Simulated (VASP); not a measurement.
Write the native input for VASP 6.6.1 that does the following.

* Task: relaxation of cell and atoms
* Functional: r2SCAN
* Potentials or basis: VASP PAW PBE potentials, release 64 (Os)
* Cutoff: 600 eV
* k mesh: 14 × 14 × 14
* Occupations: fermi-dirac, width 0.1 eV
* Spin: no spin polarisation
* Dipole correction: no
* Further INCAR settings: ALGO = Normal; EDIFF = 1e-07; IBRION = 2; EDIFFG = -0.01; NSW = 80; ISIF = 3

Crystal: Os.

```
Os
1.0
    -1.51798    1.51798    1.51798
     1.51798   -1.51798    1.51798
     1.51798    1.51798   -1.51798
Os
1
Direct
  0.00000 0.00000 0.00000
```

This isn't the form of Os at room conditions, which is hcp.

These files were run (other wordings do the same):

POSCAR

```
Os
1.0
   -1.5179840853      1.5179840853      1.5179840853
    1.5179840853     -1.5179840853      1.5179840853
    1.5179840853      1.5179840853     -1.5179840853
Os
1
Direct
    0.0000000000      0.0000000000      0.0000000000
```

INCAR.step1

```
SYSTEM = Os
ALGO = Normal
EDIFF = 1E-4
ENCUT = 600
GGA = PE
ISMEAR = -1
LASPH = .True.
LCHARG = .False.
LREAL = .False.
LWAVE = .True.
NELM = 80
PREC = Accurate
SIGMA = 0.1
```

INCAR.step2

```
SYSTEM = Os
ALGO = Normal
EDIFF = 1E-7
EDIFFG = -0.01
ENCUT = 600
IBRION = 2
ISIF = 3
ISMEAR = -1
ISTART = 1
LASPH = .True.
LCHARG = .False.
LMIXTAU = .True.
LREAL = .False.
LWAVE = .False.
METAGGA = R2SCAN
NELM = 80
NSW = 80
PREC = Accurate
SIGMA = 0.1
```

KPOINTS

```
k-points
0
Gamma
  14 14 14
  0 0 0
```

Potentials or basis: VASP PAW PBE potentials, release 64 (Os).

Command:

```console
$ cat potpaw_PBE.64/Os/POTCAR > POTCAR
$ cp INCAR.step1 INCAR
$ mpirun -np 1 vasp_std > vasp.out
$ cp INCAR.step2 INCAR
$ mpirun -np 1 vasp_std > vasp.out
```

Results of the run:

The relaxed volume is 14.54 Å³/atom, the relaxed cell is a = 2.663 Å, b = 2.663 Å, c = 2.663 Å, α = 109.47°, β = 109.47°, γ = 109.47° and the space group after relaxing (to 0.1 Å) is Im-3m (No. 229). The energy gained by relaxing is 26.3 meV/atom and the ionic steps are 4. The pressure after relaxing is -0.1 GPa and the band gap on the k mesh is zero (bands 4 and 5 overlap by 4.44 eV).

Caveat: the PAW data sets were made with another functional, which shifts forces and pressure a little; spin-orbit coupling is left out, which moves the levels of the heavy elements.

It took 4 min on 1 thread of Oxide Virtual Turin-like Processor (shared host), peak memory 0.13 GiB.
